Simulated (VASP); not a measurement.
Input of a VASP 6.6.1 run:

POSCAR

```
BAs
1.0
    3.3634011355      0.0000000000      0.0000000000
   -1.6817005678      2.9127908264      0.0000000000
    0.0000000000      0.0000000000     24.6000000000
B As
1 1
Direct
    0.3333333333      0.6666666667      0.3333333333
    0.6666666667      0.3333333333      0.3333333333
```

INCAR.step1

```
SYSTEM = BAs
PREC = Accurate ; ENCUT = 420
EDIFF = 1E-5 ; ISMEAR = -1
SIGMA = 0.02 ; LREAL = .False.
LASPH = .True. ; NELM = 120
ALGO = Normal ; ISIF = 2
LWAVE = .True. ; LCHARG = .False.
LDIPOL = .True. ; IDIPOL = 3
DIPOL = 0.5 0.5 0.333 ; NBANDS = 11
GGA = PE ; GGA_COMPAT = .False.
NELMDL = -8
```

The input INCAR.step2:

```
SYSTEM = BAs
PREC = Accurate ; ENCUT = 420
EDIFF = 1E-6 ; ISMEAR = -1
SIGMA = 0.02 ; LREAL = .False.
LASPH = .True. ; NELM = 120
ALGO = Normal ; ISIF = 2
LWAVE = .False. ; LCHARG = .False.
LDIPOL = .True. ; IDIPOL = 3
DIPOL = 0.5 0.5 0.333 ; GGA = PE
LHFCALC = .True. ; HFSCREEN = 0.2079
PRECFOCK = Normal ; NBANDS = 11
ISTART = 1 ; GGA_COMPAT = .False.
```

KPOINTS

```
regular mesh
0
Gamma
  6 6 1
  0 0 0
```

Potentials or basis: VASP PAW PBE potentials, release 64 (B, As).

The run is started by

```sh
$ cat potpaw_PBE.64/B/POTCAR potpaw_PBE.64/As/POTCAR > POTCAR
$ cp INCAR.step1 INCAR
$ mpirun -np 1 vasp_std > vasp.out
$ cp INCAR.step2 INCAR
$ mpirun -np 1 vasp_std > vasp.out
```

(1) What does it give for the band gap on the k mesh?

## Answers

(1) 1.16 eV.

Cost: the HSE06 single point behind this (2 atoms in its input) took 2 min of wall time on one MPI rank of Intel Xeon 8481C. The host was shared, so the time is rough.
